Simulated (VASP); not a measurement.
# Co4Si8H (a cell with a defect) in VASP: notebook

Runs on Co4Si8H (a cell with a defect). Level: PBE. Tasks: single point.

All numbers are computed with VASP 6.6.1; they aren't measurements. Logs are shortened: lines on timing, memory, paths and dates and some standing lists are left out, and cuts for length are marked.

## Step 1: The cell of the first run

The cell holds a defect, 13 atoms: a = 5.360 Å, b = 5.360 Å, c = 5.360 Å, α = 90.00°, β = 90.00°, γ = 90.00°.

## Step 2: Single point, PBE

INCAR

```
PREC = Accurate
ENCUT = 520
EDIFF = 1E-7
ISMEAR = 1
SIGMA = 0.1
LREAL = F
LASPH = T
NELM = 100
ALGO = Normal
ISIF = 2
LWAVE = F
LCHARG = F
GGA = PE
NBANDS = 46
```

KPOINTS

```
Automatic mesh
0
Gamma
  3 3 3
```

POSCAR

```
Co4Si8H
1.0
    5.3602887400      0.0000000000      0.0000000000
    0.0000000000      5.3602887400      0.0000000000
    0.0000000000      0.0000000000      5.3602887400
Co Si H
4 8 1
Direct
   -0.0039405757     -0.0005139390     -0.0000209427
   -0.0326486820      0.4995065822      0.5000517922
    0.4864487785     -0.0004900098      0.4999974827
    0.4864324832      0.4995009452      0.0000359633
    0.2356354581      0.2512714989      0.7481753209
    0.2355816909      0.7476333716      0.2518271603
    0.7357062577      0.2385550035      0.2391043641
    0.7356882479      0.7604409530      0.7609874616
    0.2353199258      0.2513795745      0.2518760565
    0.2353906054      0.7476928010      0.7481719264
    0.7354042254      0.2385404899      0.7610412729
    0.7353963386      0.7604992669      0.2390803335
    0.6930711286      0.4995862036      0.5003685453
```

Potentials or basis: VASP PAW PBE potentials, release 64 (Co, Si, H).

Launch:

```bash
cat potpaw_PBE.64/Co/POTCAR potpaw_PBE.64/Si/POTCAR potpaw_PBE.64/H/POTCAR > POTCAR
mpirun -np 1 vasp_std > vasp.out
```

OUTCAR:

```text
PREC = Accurate
   ENCUT = 520
   EDIFF = 1E-7
   ISMEAR = 1
   LREAL = F
   LASPH = T
   NELM = 100
   ISIF = 2
   GGA = PE

 ion  position               nearest neighbor table
   1  0.996  0.999  1.000-   8 2.29   7 2.29  11 2.29  12 2.29  10 2.30   9 2.30   5 2.30   6 2.30

   2  0.967  0.500  0.500-  13 1.47   8 2.34   7 2.34  11 2.34  12 2.34   9 2.37  10 2.37   6 2.37
                             5 2.37
   3  0.486  1.000  0.500-  12 2.32  11 2.32   7 2.32   8 2.32   5 2.32   6 2.32  10 2.32   9 2.32

   4  0.486  0.500  0.000-  11 2.32  12 2.32   8 2.32   7 2.32   6 2.32   5 2.32   9 2.32  10 2.32

   5  0.236  0.251  0.748-   1 2.30   3 2.32   4 2.32   2 2.37   9 2.66  10 2.66  11 2.68  11 2.68
                            10 2.70   9 2.70
   6  0.236  0.748  0.252-   1 2.30   4 2.32   3 2.32   2 2.37   9 2.66  10 2.66  12 2.68  12 2.68
                            10 2.70   9 2.70
   7  0.736  0.239  0.239-  13 1.99   1 2.29   3 2.32   4 2.32   2 2.34  12 2.56  11 2.56   9 2.68
                             9 2.68  11 2.80  12 2.80
   8  0.736  0.760  0.761-  13 1.99   1 2.29   4 2.32   3 2.32   2 2.34  12 2.56  11 2.56  10 2.68
                            10 2.68  11 2.80  12 2.80
   9  0.235  0.251  0.252-   1 2.30   4 2.32   3 2.32   2 2.37   6 2.66   5 2.66   7 2.68   7 2.68
                             5 2.70   6 2.70
  10  0.235  0.748  0.748-   1 2.30   3 2.32   4 2.32   2 2.37   6 2.66   5 2.66   8 2.68   8 2.68
                             5 2.70   6 2.70
  11  0.735  0.239  0.761-  13 1.99   1 2.29   4 2.32   3 2.32   2 2.34   7 2.56   8 2.56   5 2.68
                             5 2.68   8 2.80   7 2.80
  12  0.735  0.760  0.239-  13 1.99   1 2.29   3 2.32   4 2.32   2 2.34   7 2.56   8 2.56   6 2.68
                             6 2.68   8 2.80   7 2.80
  13  0.693  0.500  0.500-   2 1.47   8 1.99  11 1.99  12 1.99   7 1.99

  LATTYP: Found a simple cubic cell.
 ALAT       =     5.3602887400

  Lattice vectors:

 A1 = (   5.3602887400,   0.0000000000,   0.0000000000)
 A2 = (   0.0000000000,   5.3602887400,   0.0000000000)
 A3 = (   0.0000000000,   0.0000000000,   5.3602887400)

Analysis of symmetry for initial positions (statically):
=====================================================================
 Subroutine PRICEL returns:
 Original cell was already a primitive cell.

 Routine SETGRP: Setting up the symmetry group for a
 simple cubic supercell.

 Subroutine GETGRP returns: Found  1 space group operations
 (whereof  1 operations were pure point group operations)
 out of a pool of 48 trial point group operations.

The static configuration has the point symmetry C_1 .

Analysis of symmetry for dynamics (positions and initial velocities):
=====================================================================
 Subroutine PRICEL returns:
 Original cell was already a primitive cell.

 Routine SETGRP: Setting up the symmetry group for a
 simple cubic supercell.

 Subroutine GETGRP returns: Found  1 space group operations
 (whereof  1 operations were pure point group operations)
 out of a pool of 48 trial point group operations.

The dynamic configuration has the point symmetry C_1 .

 Subroutine INISYM returns: Found  1 space group operations
 (whereof  1 operations are pure point group operations),
 and found     1 'primitive' translations

----------------------------------------------------------------------------------------

                                     Primitive cell

  volume of cell :     154.0155

  direct lattice vectors                    reciprocal lattice vectors
     5.360288740  0.000000000  0.000000000     0.186557114  0.000000000  0.000000000
     0.000000000  5.360288740  0.000000000     0.000000000  0.186557114  0.000000000
     0.000000000  0.000000000  5.360288740     0.000000000  0.000000000  0.186557114

  length of vectors
     5.360288740  5.360288740  5.360288740     0.186557114  0.186557114  0.186557114

  position of ions in fractional coordinates (direct lattice)
     0.996059424  0.999486061  0.999979057
     0.967351318  0.499506582  0.500051792
     0.486448778  0.999509990  0.499997483
     0.486432483  0.499500945  0.000035963
     0.235635458  0.251271499  0.748175321
     0.235581691  0.747633372  0.251827160
     0.735706258  0.238555003  0.239104364
     0.735688248  0.760440953  0.760987462
     0.235319926  0.251379574  0.251876057
     0.235390605  0.747692801  0.748171926
     0.735404225  0.238540490  0.761041273
     0.735396339  0.760499267  0.239080333
     0.693071129  0.499586204  0.500368545

  ion indices of the primitive-cell ions
   primitive index   ion index
                 1           1
                 2           2
                 3           3
                 4           4
                 5           5
                 6           6
                 7           7
                 8           8
                 9           9
                10          10
                11          11
                12          12
                13          13

----------------------------------------------------------------------------------------

 KPOINTS: Automatic mesh

Automatic generation of k-mesh.
 Grid dimensions read from file:
 generate k-points for:    3    3    3

 Generating k-lattice:

  Cartesian coordinates                     Fractional coordinates (reciprocal lattice)
     0.062185705  0.000000000  0.000000000     0.333333333  0.000000000  0.000000000
     0.000000000  0.062185705  0.000000000     0.000000000  0.333333333  0.000000000
     0.000000000  0.000000000  0.062185705     0.000000000  0.000000000  0.333333333

  Length of vectors
     0.062185705  0.062185705  0.062185705

  Shift w.r.t. Gamma in fractional coordinates (k-lattice)
     0.000000000  0.000000000  0.000000000

 Subroutine IBZKPT returns following result:
 ===========================================

 Found     14 irreducible k-points:

 Following reciprocal coordinates:
            Coordinates               Weight
  0.000000  0.000000  0.000000      1.000000
  0.333333  0.000000  0.000000      2.000000
  0.000000  0.333333  0.000000      2.000000
  0.000000  0.000000  0.333333      2.000000
  0.333333  0.333333  0.000000      2.000000
  0.000000  0.333333  0.333333      2.000000
  0.333333  0.000000  0.333333      2.000000
 -0.333333  0.333333  0.000000      2.000000
 -0.333333  0.000000  0.333333      2.000000
  0.000000 -0.333333  0.333333      2.000000
  0.333333  0.333333  0.333333      2.000000
 -0.333333  0.333333  0.333333      2.000000
 -0.333333 -0.333333  0.333333      2.000000
  0.333333 -0.333333  0.333333      2.000000
   k-points           NKPTS =     14   k-points in BZ     NKDIM =     14   number of bands    NBANDS=     46
   number of dos      NEDOS =    301   number of ions     NIONS =     13
   total plane-waves  NPLWV =  64000
   dimension x,y,z NGX =    40 NGY =   40 NGZ =   40
   dimension x,y,z NGXF=    80 NGYF=   80 NGZF=   80
   ions per type =               4   8   1
   NGX,Y,Z   is equivalent  to a cutoff of  12.41, 12.41, 12.41 a.u.
   NGXF,Y,Z  is equivalent  to a cutoff of  24.81, 24.81, 24.81 a.u.
 SYSTEM =  unknown system
   PREC   = accura    normal or accurate (medium, high low for compatibility)
   ISTART =      0    job   : 0-new  1-cont  2-samecut
   ICHARG =      2    charge: 1-file 2-atom 10-const
   ISPIN  =      1    spin polarized calculation?
   LNONCOLLINEAR =      F non collinear calculations
   LSORBIT =      F    spin-orbit coupling
   LASPH  =      T    aspherical Exc in radial PAW
   ENCUT  =  520.0 eV  38.22 Ry    6.18 a.u.   9.97  9.97  9.97*2*pi/ulx,y,z
   NELM   =    100;   NELMIN=  2; NELMDL= -5     # of ELM steps
   EDIFF  = 0.1E-06   stopping-criterion for ELM
   LREAL  =      F    real-space projection
   EDIFFG = 0.1E-05   stopping-criterion for IOM
   NSW    =      0    number of steps for IOM
   IBRION =     -1    ionic relax: 0-MD 1-quasi-New 2-CG
   NFREE  =      0    steps in history (QN), initial steepest desc. (CG)
   ISIF   =      2    stress and relaxation
   ISYM   =      2    0-nonsym 1-usesym 2-fastsym
   POTIM  = 0.5000    time-step for ionic-motion
   TEBEG  =    0.0;   TEEND  =   0.0 temperature during run
   PSTRESS=    0.0 pullay stress
   NELECT =      69.0000    total number of electrons
   NUPDOWN=      -1.0000    fix difference up-down
   EMIN   =  10.00;   EMAX   =-10.00  energy-range for DOS
   EFERMI =   0.00;   METHOD = LEGACY
   ISMEAR =     1;   SIGMA  =   0.10  broadening in eV -4-tet -1-fermi 0-gaus
   EFERMI_NEDOS =   21; number of points for ismear=-14 and -15
   IALGO  =     38    algorithm
   IMIX   =      4    mixing-type and parameters
     AMIX     =   0.40;   BMIX     =  1.00
     AMIX_MAG =   1.60;   BMIX_MAG =  1.00
  volume/ion in A,a.u.               =      11.85        79.95
  Fermi-wavevector in a.u.,A,eV,Ry     =   1.252669  2.367201 21.349986  1.569180
  Thomas-Fermi vector in A             =   2.386558
   LORBIT       =      0    0 simple, 1 ext, 2 COOP (PROOUT), +10 PAW based schemes
   GGA     = PE    functional components
   LHFCALC =     F    Hartree Fock is set to
   AEXX    =    0.0000 exact exchange contribution
   IVDW    =     0    specifies the selected vdW correction
   LEPSILON=     F    determine dielectric tensor
   LRPA    =     F    only Hartree local field effects (RPA)
 non-spin polarized calculation
 Methfessel and Paxton  Order N= 1 SIGMA  =   0.10
  energy-cutoff  :      520.00
  volume of cell :      154.02
 maximum number of plane-waves:      4160
   NGX = 19   NGY = 19   NGZ = 19

 number of electron      68.9999983 magnetization

 Free energy of the ion-electron system (eV)
  ---------------------------------------------------
  ext. energy  EPLUGINS =         0.00000000
  ---------------------------------------------------
  free energy    TOTEN  =       -79.73331766 eV

  energy without entropy =      -79.72812859  energy(sigma->0) =      -79.73158797

 E-fermi :  10.4736     XC(G=0): -11.8082

 val. band max:       10.4305852255   @ k =  -0.3333  -0.3333   0.3333
 cond. band min:      10.4770614702   @ k =   0.0000   0.3333   0.0000
 fundamental gap:      0.0464762448
 Fermi energy:        10.4736343697

 k-point     1 :       0.0000    0.0000    0.0000
  band No.  band energies     occupation
      1      -3.2469      2.00000
      2       0.5447      2.00000
      3       1.0639      2.00000
      4       1.0641      2.00000
      5       1.7062      2.00000
      6       2.9716      2.00000
[... 38 lines left out ...]
     45      13.6197      0.00000
     46      13.6255      0.00000

 k-point     2 :       0.3333    0.0000    0.0000
  band No.  band energies     occupation
      1      -2.7307      2.00000
      2      -1.0202      2.00000
      3       1.4836      2.00000
      4       1.4839      2.00000
      5       1.8489      2.00000
      6       2.6650      2.00000
[... 38 lines left out ...]
     45      14.8220      0.00000
     46      15.3467      0.00000

 k-point     3 :       0.0000    0.3333    0.0000
  band No.  band energies     occupation
      1      -2.7012      2.00000
      2      -1.0550      2.00000
      3       1.0262      2.00000
      4       1.4952      2.00000
      5       2.2228      2.00000
      6       2.6884      2.00000
[... 528 lines left out ...]
     45      14.4346      0.00000
     46      14.5347      0.00000

 k-point    14 :       0.3333   -0.3333    0.3333
  band No.  band energies     occupation
      1      -1.6950      2.00000
      2      -0.3862      2.00000
      3       0.0616      2.00000
      4       0.1993      2.00000
      5       1.3375      2.00000
      6       1.5755      2.00000
[... 38 lines left out ...]
     45      14.4347      0.00000
     46      14.5351      0.00000

------------------------ aborting loop because EDIFF is reached ----------------------------------------

  FORCE on cell =-STRESS in cart. coord.  units (eV):
  Direction    XX          YY          ZZ          XY          YZ          ZX
  --------------------------------------------------------------------------------------
  -------------------------------------------------------------------------------------
  Total        0.9693420      3.6295288      3.6298028     -0.0067032      0.0427246     -0.0198390
  in kB       10.0837725     37.7568954     37.7597456     -0.0697319      0.4444514     -0.2063787
  external PRESSURE =      28.5334712 kB  Pullay stress =       0.0000000 kB

 VOLUME and BASIS-vectors are now :
 -----------------------------------------------------------------------------
  energy-cutoff  :      520.00
  volume of cell :      154.02
      direct lattice vectors                 reciprocal lattice vectors
     5.360288740  0.000000000  0.000000000     0.186557114  0.000000000  0.000000000
     0.000000000  5.360288740  0.000000000     0.000000000  0.186557114  0.000000000
     0.000000000  0.000000000  5.360288740     0.000000000  0.000000000  0.186557114

 POSITION                                       TOTAL-FORCE (eV/Angst)
 -----------------------------------------------------------------------------------
      5.33917      5.35753      5.36018         0.007333      0.000699      0.002961
      5.18528      2.67750      2.68042         0.071080     -0.000302     -0.000832
      2.60751      5.35766      2.68013         0.000009      0.000096      0.000199
      2.60742      2.67747      0.00019         0.000748     -0.000521      0.001482
      1.26307      1.34689      4.01044        -0.000419      0.002926     -0.001018
      1.26279      4.00753      1.34987         0.001089     -0.000906      0.002044
      3.94360      1.27872      1.28167        -0.013809     -0.002975     -0.004044
      3.94350      4.07618      4.07911        -0.014782      0.003542      0.003095
      1.26138      1.34747      1.35013         0.007981      0.001357      0.001456
      1.26176      4.00785      4.01042         0.006119     -0.002356     -0.001345
      3.94198      1.27865      4.07940        -0.007412     -0.003561      0.002371
      3.94194      4.07650      1.28154        -0.006111      0.002548     -0.004188
      3.71506      2.67793      2.68212        -0.051825     -0.000548     -0.002180
 -----------------------------------------------------------------------------------
    total drift:                                0.000259      0.000051     -0.000004

  FREE ENERGIE OF THE ION-ELECTRON SYSTEM (eV)
  ---------------------------------------------------
  free  energy   TOTEN  =       -79.7333176607 eV

  energy  without entropy=      -79.7281285865  energy(sigma->0) =      -79.73158797
```

Run time: 1.9 min. Hardware: 1 thread of AMD EPYC 9R45 (Zen 5), shared host; peak memory 0.24 GiB.

What came out:

- Free energy: -79.7333 eV
- Pressure: 2.9 GPa
- Largest force: 0.071 eV/Å
- Band gap on the k mesh: zero (an odd number of electrons rules out a gap without spin polarisation)

Forces in eV/Å, atoms in the order of the input:
```
Co   0.007  0.001  0.003
Co   0.071  0.000 -0.001
Co   0.000  0.000  0.000
Co   0.001 -0.001  0.001
Si   0.000  0.003 -0.001
Si   0.001 -0.001  0.002
Si  -0.014 -0.003 -0.004
Si  -0.015  0.004  0.003
Si   0.008  0.001  0.001
Si   0.006 -0.002 -0.001
Si  -0.007 -0.004  0.002
Si  -0.006  0.003 -0.004
H   -0.052 -0.001 -0.002
```

Stress tensor (GPa, compression positive):
```
 1.01 -0.01 -0.02
-0.01  3.78  0.04
-0.02  0.04  3.78
```

Caveat: the k points lie up to 0.39 Å⁻¹ apart, too coarse for converged energies and pressures of a metal; the run has no spin polarisation. Spin polarisation is off, so any magnetic state and its effect on volume and gap are missing.

## Step 3: Single point, PBE

INCAR

```
  ALGO = Normal
  EDIFF = 1E-6
  ENCUT = 520
  GGA = PE
  ISIF = 2
  ISMEAR = 1
  LASPH = T
  LCHARG = F
  LREAL = F
  LWAVE = F
  NBANDS = 46
  NELM = 80
  PREC = Accurate
  SIGMA = 0.1
```

KPOINTS

```
k-points
0
Gamma
  3 3 3
```

POSCAR

```
Co4Si8H
1.0
    5.3602887400      0.0000000000      0.0000000000
    0.0000000000      5.3602887400      0.0000000000
    0.0000000000      0.0000000000      5.3602887400
Co Si H
4 8 1
Direct
    0.0338891514     -0.0001642727      0.0000207950
    0.0055350727      0.4998362715      0.5000413855
    0.5149504854     -0.0001876982      0.5000300191
    0.5148669060      0.4998212666      0.0000275966
    0.2659907084      0.2606669050      0.7391082975
    0.2659563725      0.7389367939      0.2608993247
    0.7658643010      0.2479840068      0.2482356705
    0.7658891850      0.7515149209      0.7518363285
    0.2659038360      0.2607539629      0.2609418072
    0.2659413106      0.7390015755      0.7391261365
    0.7658075977      0.2481506131      0.7518281034
    0.7657987393      0.7516686381      0.2482401651
    0.3081016381     -0.0001154130     -0.0001033839
```

Potentials or basis: VASP PAW PBE potentials, release 64 (Co, Si, H).

Launch:

```bash
cat potpaw_PBE.64/Co/POTCAR potpaw_PBE.64/Si/POTCAR potpaw_PBE.64/H/POTCAR > POTCAR
mpirun -np 1 vasp_std > vasp.out
```

Wall time 89 s (1 thread of AMD EPYC 9R45 (Zen 5), shared host); peak memory 0.24 GiB.

The run converged. Its results:

```yaml
Free_energy: -79.7333 eV
Pressure: 2.8 GPa
Largest_force: 0.076 eV/Å
Band_gap_on_the_k_mesh: zero (an odd number of electrons rules out a gap without spin polarisation)
```

Forces on the atoms (eV/Å):
```
Co  -0.076  0.000  0.001
Co  -0.014  0.000 -0.001
Co   0.003  0.001 -0.001
Co   0.006  0.001  0.002
Si   0.002  0.010 -0.008
Si   0.003 -0.009  0.008
Si   0.002 -0.001 -0.002
Si   0.001  0.006  0.002
Si   0.004  0.008  0.007
Si   0.003 -0.010 -0.008
Si   0.004 -0.006  0.002
Si   0.004  0.001 -0.002
H    0.058  0.000  0.001
```

Stress tensor (GPa, compression positive):
```
 1.01  0.00 -0.04
 0.00  3.76  0.01
-0.04  0.01  3.77
```

Levels at points of the mesh, in eV from the Fermi level:
```
           k point  band 33  band 34  band 35  band 36  band 37  band 38
(0.00, 0.00, 0.00)    -1.52     0.41     1.21     1.21     1.28     1.30
```

Caveat: the k points lie up to 0.39 Å⁻¹ apart, too coarse for converged energies and pressures of a metal; the run has no spin polarisation.

(Continued in part 2 of 2.)
